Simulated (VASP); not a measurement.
# MgO (P6_3mc) in VASP: notebook

MgO is run at these levels: PBE, PBEsol; tasks: dielectric tensor, vibrations by perturbation theory.

All numbers are computed with VASP 6.6.1; they aren't measurements. Logs are shortened: lines on timing, memory, paths and dates and some standing lists are left out, and cuts for length are marked.

### Step 1. The cell of the first run

It takes space group P6_3mc (No. 186, hexagonal). Conventional cell: a = 3.288 Å, b = 3.288 Å, c = 5.034 Å, α = 90.00°, β = 90.00°, γ = 120.00°. Mg (site symmetry 3m) has 4 O at 1.97 to 1.99 Å within 2.6 Å. Within 2.6 Å of O (site symmetry 3m) lie 4 Mg at 1.97 to 1.99 Å.

### Step 2. Dielectric tensor, PBE

Contents of INCAR:

```
PREC = Accurate
ENCUT = 520
EDIFF = 1E-8
ISMEAR = 0
SIGMA = 0.01
LREAL = F
LASPH = T
NELM = 80
ALGO = Normal
ISIF = 2
LWAVE = F
LCHARG = F
GGA = PE
LEPSILON = T
```

Contents of KPOINTS:

```
regular mesh
0
Gamma
  9 9 4
```

Contents of POSCAR:

```
MgO
1.0
    3.2882171868      0.0000000001      0.0000000000
   -1.6441085934      2.8476796169      0.0000000000
    0.0000000000      0.0000000000      5.0343664111
Mg O
2 2
Direct
    0.3333333333      0.6666666667     -0.0098385153
    0.6666666667      0.3333333333      0.4901614847
    0.3333333333      0.6666666667      0.3848385153
    0.6666666667      0.3333333333      0.8848385153
```

Potentials or basis: VASP PAW PBE potentials, release 64 (Mg, O).

Command:

```sh
$ cat potpaw_PBE.64/Mg/POTCAR potpaw_PBE.64/O/POTCAR > POTCAR
$ mpirun -np 1 vasp_std > vasp.out
```

OUTCAR:

```text
PREC = Accurate
   ENCUT = 520
   EDIFF = 1E-8
   ISMEAR = 0
   LREAL = F
   LASPH = T
   NELM = 80
   ISIF = 2
   GGA = PE
   LEPSILON = T

 ion  position               nearest neighbor table
   1  0.333  0.667  0.990-   4 1.97   4 1.97   4 1.97   3 1.99   2 3.15   2 3.15   2 3.15   2 3.15
                             2 3.15   2 3.15
   2  0.667  0.333  0.490-   3 1.97   3 1.97   3 1.97   4 1.99   1 3.15   1 3.15   1 3.15   1 3.15
                             1 3.15   1 3.15
   3  0.333  0.667  0.385-   2 1.97   2 1.97   2 1.97   1 1.99
   4  0.667  0.333  0.885-   1 1.97   1 1.97   1 1.97   2 1.99

  LATTYP: Found a hexagonal cell.
 ALAT       =     3.2882171868
 C/A-ratio  =     1.5310322053

  Lattice vectors:

 A1 = (   3.2882171868,   0.0000000001,   0.0000000000)
 A2 = (  -1.6441085934,   2.8476796169,   0.0000000000)
 A3 = (   0.0000000000,   0.0000000000,   5.0343664111)

Analysis of symmetry for initial positions (statically):
=====================================================================
 Subroutine PRICEL returns:
 Original cell was already a primitive cell.

 Routine SETGRP: Setting up the symmetry group for a
 hexagonal supercell.

 Subroutine GETGRP returns: Found 12 space group operations
 (whereof  6 operations were pure point group operations)
 out of a pool of 24 trial point group operations.

The static configuration has the point symmetry C_3v.
 The point group associated with its full space group is C_6v.

Analysis of symmetry for dynamics (positions and initial velocities):
=====================================================================
 Subroutine PRICEL returns:
 Original cell was already a primitive cell.

 Routine SETGRP: Setting up the symmetry group for a
 hexagonal supercell.

 Subroutine GETGRP returns: Found 12 space group operations
 (whereof  6 operations were pure point group operations)
 out of a pool of 24 trial point group operations.

The dynamic configuration has the point symmetry C_3v.
 The point group associated with its full space group is C_6v.

 Subroutine INISYM returns: Found 12 space group operations
 (whereof  6 operations are pure point group operations),
 and found     1 'primitive' translations

----------------------------------------------------------------------------------------

                                     Primitive cell

  volume of cell :      47.1407

  direct lattice vectors                    reciprocal lattice vectors
     3.288217187  0.000000000  0.000000000     0.304116165  0.175581550  0.000000000
    -1.644108593  2.847679617  0.000000000    -0.000000000  0.351163099  0.000000000
     0.000000000  0.000000000  5.034366411     0.000000000  0.000000000  0.198634727

  length of vectors
     3.288217187  3.288217187  5.034366411     0.351163099  0.351163099  0.198634727

  position of ions in fractional coordinates (direct lattice)
     0.333333333  0.666666667  0.990161485
     0.666666667  0.333333333  0.490161485
     0.333333333  0.666666667  0.384838515
     0.666666667  0.333333333  0.884838515

  ion indices of the primitive-cell ions
   primitive index   ion index
                 1           1
                 2           2
                 3           3
                 4           4

----------------------------------------------------------------------------------------

 KPOINTS: regular mesh

Automatic generation of k-mesh.
 Grid dimensions read from file:
 generate k-points for:    9    9    4

 Generating k-lattice:

  Cartesian coordinates                     Fractional coordinates (reciprocal lattice)
     0.033790685  0.019509061  0.000000000     0.111111111 -0.000000000  0.000000000
    -0.000000000  0.039018122  0.000000000     0.000000000  0.111111111  0.000000000
     0.000000000  0.000000000  0.049658682     0.000000000  0.000000000  0.250000000

  Length of vectors
     0.039018122  0.039018122  0.049658682

  Shift w.r.t. Gamma in fractional coordinates (k-lattice)
     0.000000000  0.000000000  0.000000000

 Subroutine IBZKPT returns following result:
 ===========================================

 Found     36 irreducible k-points:

 Following reciprocal coordinates:
            Coordinates               Weight
  0.000000  0.000000  0.000000      1.000000
  0.111111  0.000000  0.000000      6.000000
  0.222222  0.000000  0.000000      6.000000
[... 44 lines left out ...]
   IBRION =     -1    ionic relax: 0-MD 1-quasi-New 2-CG
   NFREE  =      0    steps in history (QN), initial steepest desc. (CG)
   ISIF   =      2    stress and relaxation
   ISYM   =      2    0-nonsym 1-usesym 2-fastsym
   POTIM  = 0.5000    time-step for ionic-motion
   TEBEG  =    0.0;   TEEND  =   0.0 temperature during run
   PSTRESS=    0.0 pullay stress
   NELECT =      16.0000    total number of electrons
   NUPDOWN=      -1.0000    fix difference up-down
   EMIN   =  10.00;   EMAX   =-10.00  energy-range for DOS
   EFERMI =   0.00;   METHOD = LEGACY
   ISMEAR =     0;   SIGMA  =   0.01  broadening in eV -4-tet -1-fermi 0-gaus
   EFERMI_NEDOS =   21; number of points for ismear=-14 and -15
   IALGO  =     38    algorithm
   IMIX   =      4    mixing-type and parameters
     AMIX     =   0.40;   BMIX     =  1.00
     AMIX_MAG =   1.60;   BMIX_MAG =  1.00
  volume/ion in A,a.u.               =      11.79        79.53
  Fermi-wavevector in a.u.,A,eV,Ry     =   1.141956  2.157984 17.742859  1.304063
  Thomas-Fermi vector in A             =   2.278655
   LORBIT       =      0    0 simple, 1 ext, 2 COOP (PROOUT), +10 PAW based schemes
   GGA     = PE    functional components
   LHFCALC =     F    Hartree Fock is set to
   AEXX    =    0.0000 exact exchange contribution
   IVDW    =     0    specifies the selected vdW correction
   LEPSILON=     T    determine dielectric tensor
   LRPA    =     F    only Hartree local field effects (RPA)
 non-spin polarized calculation
 Gauss-broadening in eV      SIGMA  =   0.01
  energy-cutoff  :      520.00
  volume of cell :       47.14
 maximum number of plane-waves:      1286
   NGX = 13   NGY = 13   NGZ = 19

--------------------------------------- Ionic step        1  -------------------------------------------

 number of electron      16.0000010 magnetization

 E-fermi :   1.2032     XC(G=0):  -9.7486

 val. band max:        1.0977834146   @ k =   0.0000   0.0000   0.0000
 cond. band min:       4.6375998569   @ k =   0.0000   0.0000   0.0000
 fundamental gap:      3.5398164424
 Fermi energy:         1.2032382701

 k-point     1 :       0.0000    0.0000    0.0000
  band No.  band energies     occupation
      1     -15.1154      2.00000
      2     -14.3290      2.00000
      3      -2.1517      2.00000
      4       0.4206      2.00000
      5       0.4206      2.00000
      6       0.7333      2.00000
      7       0.7333      2.00000
      8       1.0978      2.00000
      9       4.6376      0.00000
     10       9.6648      0.00000
     11      11.4087      0.00000
     12      15.3905      0.00000
[... 331 lines left out ...]
 k-point    24 :       0.3333    0.3333    0.2500
  band No.  band energies     occupation
      1     -14.2927      2.00000
      2     -14.2927      2.00000
      3      -1.4279      2.00000
      4      -1.2120      2.00000
      5      -1.2120      2.00000
      6      -0.4308      2.00000
      7       0.4169      2.00000
      8       0.4169      2.00000
      9       9.5468      0.00000
     10       9.5764      0.00000
     11      11.1962      0.00000
     12      11.1962      0.00000

 [... further k-points ...]

  FORCE on cell =-STRESS in cart. coord.  units (eV):
  Direction    XX          YY          ZZ          XY          YZ          ZX
  --------------------------------------------------------------------------------------
  -------------------------------------------------------------------------------------
  Total        1.0453474      1.0453474      1.0276324      0.0000000     -0.0000000      0.0000000
  in kB       35.5283282     35.5283282     34.9262491      0.0000000     -0.0000000      0.0000000
  external PRESSURE =      35.3276352 kB  Pullay stress =       0.0000000 kB

 VOLUME and BASIS-vectors are now :
 -----------------------------------------------------------------------------
  energy-cutoff  :      520.00
  volume of cell :       47.14
      direct lattice vectors                 reciprocal lattice vectors
     3.288217187  0.000000000  0.000000000     0.304116165  0.175581550  0.000000000
    -1.644108593  2.847679617  0.000000000    -0.000000000  0.351163099  0.000000000
     0.000000000  0.000000000  5.034366411     0.000000000  0.000000000  0.198634727

 POSITION                                       TOTAL-FORCE (eV/Angst)
 -----------------------------------------------------------------------------------
     -0.00000      1.89845      4.98484        -0.000000     -0.000000     -0.014757
      1.64411      0.94923      2.46765        -0.000000      0.000000     -0.014757
     -0.00000      1.89845      1.93742        -0.000000     -0.000000      0.014757
      1.64411      0.94923      4.45460         0.000000      0.000000      0.014757
 -----------------------------------------------------------------------------------
    total drift:                               -0.000000     -0.000000      0.001496

  FREE ENERGIE OF THE ION-ELECTRON SYSTEM (eV)
  ---------------------------------------------------
  free  energy   TOTEN  =       -23.5186396577 eV

  energy  without entropy=      -23.5186396577  energy(sigma->0) =      -23.51863966

 HEAD OF MICROSCOPIC STATIC DIELECTRIC TENSOR (INDEPENDENT PARTICLE, excluding Hartree and local field effects)
 ------------------------------------------------------
           3.000572     0.000000     0.000000
           0.000000     3.000572    -0.000000
           0.000000     0.000000     3.083924
 ------------------------------------------------------

 Free energy of the ion-electron system (eV)
  ---------------------------------------------------
  ---------------------------------------------------
  free energy    TOTEN  =        -0.28005700 eV

  energy without entropy =       -0.28005700

------------------------ aborting loop because EDIFF is reached ----------------------------------------

--------------------------------------- Ionic step        2  -------------------------------------------

------------------------ aborting loop because EDIFF is reached ----------------------------------------

--------------------------------------- Ionic step        3  -------------------------------------------

 Free energy of the ion-electron system (eV)
  ---------------------------------------------------
  ---------------------------------------------------
  free energy    TOTEN  =        -0.29352340 eV

  energy without entropy =       -0.29352340

------------------------ aborting loop because EDIFF is reached ----------------------------------------

 PIEZOELECTRIC TENSOR FIELD DIRECTION 3  (e Angst)
 -----------------------------------------------------------------------------
     0.15358  0.00000  0.00000           ( -0.02986 -0.00000  0.00000)
     0.00000  0.15358  0.00000           ( -0.00000 -0.02986  0.00000)
     0.00000  0.00000 -0.05642           (  0.00000  0.00000  0.06591)

 PIEZOELECTRIC TENSOR FIELD DIRECTION 3  (C/m^2)
 -----------------------------------------------------------------------------
     0.05220  0.00000  0.00000
     0.00000  0.05220  0.00000
     0.00000  0.00000 -0.01918

 MACROSCOPIC STATIC DIELECTRIC TENSOR (including local field effects in DFT)
 ------------------------------------------------------
           2.927661     0.000000    -0.000000
           0.000000     2.927661     0.000000
          -0.000000     0.000000     3.032499
 ------------------------------------------------------

 PIEZOELECTRIC TENSOR (including local field effects)  for field in x, y, z        (e  Angst)
          XX          YY          ZZ          XY          YZ          ZX
  --------------------------------------------------------------------------------
  x     0.00000     0.00000     0.00000     0.00000     0.00000     0.22408
  y     0.00000    -0.00000     0.00000     0.00000     0.22408     0.00000
  z     0.15358     0.15358    -0.05642     0.00000     0.00000     0.00000

 PIEZOELECTRIC TENSOR (including local field effects)  for field in x, y, z        (C/m^2)
          XX          YY          ZZ          XY          YZ          ZX
  --------------------------------------------------------------------------------
  x     0.00000     0.00000     0.00000     0.00000     0.00000     0.07616
  y     0.00000    -0.00000     0.00000     0.00000     0.07616     0.00000
  z     0.05220     0.05220    -0.01918     0.00000     0.00000     0.00000

 BORN EFFECTIVE CHARGES (including local field effects) (in |e|, cummulative output)
 ---------------------------------------------------------------------------------
 ion    1
    1     1.79513     0.00000     0.00000
    2     0.00000     1.79513     0.00000
    3    -0.00000    -0.00000     1.89505
 ion    2
    1     1.79513     0.00000     0.00000
    2     0.00000     1.79513     0.00000
    3     0.00000     0.00000     1.89505
 ion    3
    1    -1.79513    -0.00000     0.00000
    2    -0.00000    -1.79513     0.00000
    3     0.00000    -0.00000    -1.89505
 ion    4
    1    -1.79513    -0.00000     0.00000
    2    -0.00000    -1.79513     0.00000
    3    -0.00000     0.00000    -1.89505
```

Run time: 2.5 min. Hardware: 1 thread of Intel Xeon Platinum 8375C at 2.90GHz (Ice Lake), shared host; peak memory 0.27 GiB.

Results:

- Band gap on the k mesh: 3.54 eV
- Electronic dielectric tensor (diagonal): 2.93, 2.93, 3.03
- Born charges (mean of the diagonal): Mg +1.83; O -1.83 e

Electronic dielectric tensor:
```
2.93 0.00 0.00
0.00 2.93 0.00
0.00 0.00 3.03
```

Born effective charge tensors (e):
atom 1, Mg
```
1.80 0.00 0.00
0.00 1.80 0.00
0.00 0.00 1.90
```
atom 2, Mg
```
1.80 0.00 0.00
0.00 1.80 0.00
0.00 0.00 1.90
```
atom 3, O
```
-1.80  0.00  0.00
 0.00 -1.80  0.00
 0.00  0.00 -1.90
```
atom 4, O
```
-1.80  0.00  0.00
 0.00 -1.80  0.00
 0.00  0.00 -1.90
```

Caveat: the structure was generated, so it needn't be the stable form of MgO.

### Step 3. Vibrations by perturbation theory, PBEsol

This run uses another cell than the first one, of 11.86 Å³/atom.

Contents of INCAR:

```
PREC = Accurate
ENCUT = 520
EDIFF = 1E-8
ISMEAR = 0
SIGMA = 0.01
LREAL = False
LASPH = True
NELM = 60
ALGO = Normal
ISIF = 2
LWAVE = False
LCHARG = False
GGA = PS
IBRION = 8
NSW = 1
LEPSILON = True
```

Contents of KPOINTS:

```
Automatic mesh
0
Gamma
  9 9 4
```

Contents of POSCAR:

```
MgO
1.0
    3.3019727028      0.0000000001      0.0000000000
   -1.6509863515      2.8595922432      0.0000000000
    0.0000000000      0.0000000000      5.0244785980
Mg O
2 2
Direct
    0.3333333333      0.6666666667     -0.0108833784
    0.6666666667      0.3333333333      0.4891166216
    0.3333333333      0.6666666667      0.3858833784
    0.6666666667      0.3333333333      0.8858833784
```

Potentials or basis: VASP PAW PBE potentials, release 64 (Mg, O).

Command:

```sh
$ cat potpaw_PBE.64/Mg/POTCAR potpaw_PBE.64/O/POTCAR > POTCAR
$ mpirun -np 1 vasp_std > vasp.out
```

OUTCAR:

```text
PREC = Accurate
   ENCUT = 520
   EDIFF = 1E-8
   ISMEAR = 0
   LREAL = False
   LASPH = True
   NELM = 60
   ISIF = 2
   GGA = PS
   IBRION = 8
   NSW = 1
   LEPSILON = True

 ion  position               nearest neighbor table
   1  0.333  0.667  0.989-   4 1.98   4 1.98   4 1.98   3 1.99   2 3.15   2 3.15   2 3.15   2 3.15
                             2 3.15   2 3.15
   2  0.667  0.333  0.489-   3 1.98   3 1.98   3 1.98   4 1.99   1 3.15   1 3.15   1 3.15   1 3.15
                             1 3.15   1 3.15
   3  0.333  0.667  0.386-   2 1.98   2 1.98   2 1.98   1 1.99
[... 795 lines left out ...]
      1.650986  0.953197  2.457556    -0.223215    0.501607   -0.000000
     -0.000000  1.906395  1.938863    -0.181167    0.407117   -0.000000
      1.650986  0.953197  4.451102    -0.181167    0.407117   -0.000000

--------------------------------------------------------------------------------------------------------

 MACROSCOPIC STATIC DIELECTRIC TENSOR IONIC CONTRIBUTION
 ------------------------------------------------------
           2.528054    -0.000000    -0.000000
          -0.000000     2.528054    -0.000000
          -0.000000    -0.000000     4.091638
 ------------------------------------------------------

 ELASTIC MODULI CONTR FROM IONIC RELAXATION (kBar)
 Direction    XX          YY          ZZ          XY          YZ          ZX
 --------------------------------------------------------------------------------
 XX        -647.0828    289.4244    465.0478      0.0000      0.0000     -0.0000
 YY         289.4244   -647.0828    465.0478      0.0000     -0.0000      0.0000
 ZZ         465.0478    465.0478  -1209.3632     -0.0000     -0.0000     -0.0000
 XY           0.0000      0.0000     -0.0000   -468.2536     -0.0000      0.0000
 YZ           0.0000     -0.0000     -0.0000     -0.0000    -93.7409      0.0000
 ZX           0.0000      0.0000     -0.0000      0.0000      0.0000    -99.7804
 --------------------------------------------------------------------------------

 PIEZOELECTRIC TENSOR IONIC CONTR  for field in x, y, z        (C/m^2)
          XX          YY          ZZ          XY          YZ          ZX
  --------------------------------------------------------------------------------
  x     0.00000     0.00000    -0.00000     0.00000     0.00000    -0.47259
  y    -0.00000    -0.00000    -0.00000    -0.00000    -0.45807     0.00000
  z    -0.80490    -0.80490     2.09314     0.00000     0.00000     0.00000
```

stdout:

```text
POSCAR found type information on POSCAR MgO
 POSCAR found :  2 types and       4 ions
 scaLAPACK will be used
 -----------------------------------------------------------------------------
|                                                                             |
|                                                                             |
[... 47 lines left out ...]
 first order change of Fermi-energy  -0.53433E+00
 force on displaced ion       3 direction 1 : -10.322  -0.000  -0.000
 Born effective charge ion    3 direction 1 :  -1.794   0.000   0.000
 Linear response progress:
 first order change of Fermi-energy   0.14995E+00
 force on displaced ion       3 direction 3 :  -0.000   0.000 -11.374
 Born effective charge ion    3 direction 3 :   0.000  -0.000  -1.901
 Born effective charges drift removed
 Linear response finished
```

Wall time 9 min (1 thread of Intel Xeon Platinum 8375C at 2.90GHz (Ice Lake), shared host); peak memory 0.4 GiB.

What came out:

```
Electronic dielectric tensor (diagonal)                 : 2.98, 2.98, 3.09
Born charges (mean of the diagonal)                     : Mg +1.83; O -1.83 e
Highest phonon frequency at Γ, LO-TO splitting left out : 523 cm⁻¹
```

Phonon frequencies in cm⁻¹ (negative: imaginary):
```
              q point                                frequencies
(0.000, 0.000, 0.000)  0 0 0 191 191 433 435 520 520 522 523 523
```

Electronic dielectric tensor:
```
2.98 0.00 0.00
0.00 2.98 0.00
0.00 0.00 3.09
```

Born effective charge tensors (e):
atom 1, Mg
```
1.79 0.00 0.00
0.00 1.79 0.00
0.00 0.00 1.90
```
atom 2, Mg
```
1.79 0.00 0.00
0.00 1.79 0.00
0.00 0.00 1.90
```
atom 3, O
```
-1.79  0.00  0.00
 0.00 -1.79  0.00
 0.00  0.00 -1.90
```
atom 4, O
```
-1.79  0.00  0.00
 0.00 -1.79  0.00
 0.00  0.00 -1.90
```

Caveat: the structure was generated, so it needn't be the stable form of MgO; the PAW data sets were made with another functional, which shifts forces and pressure a little.
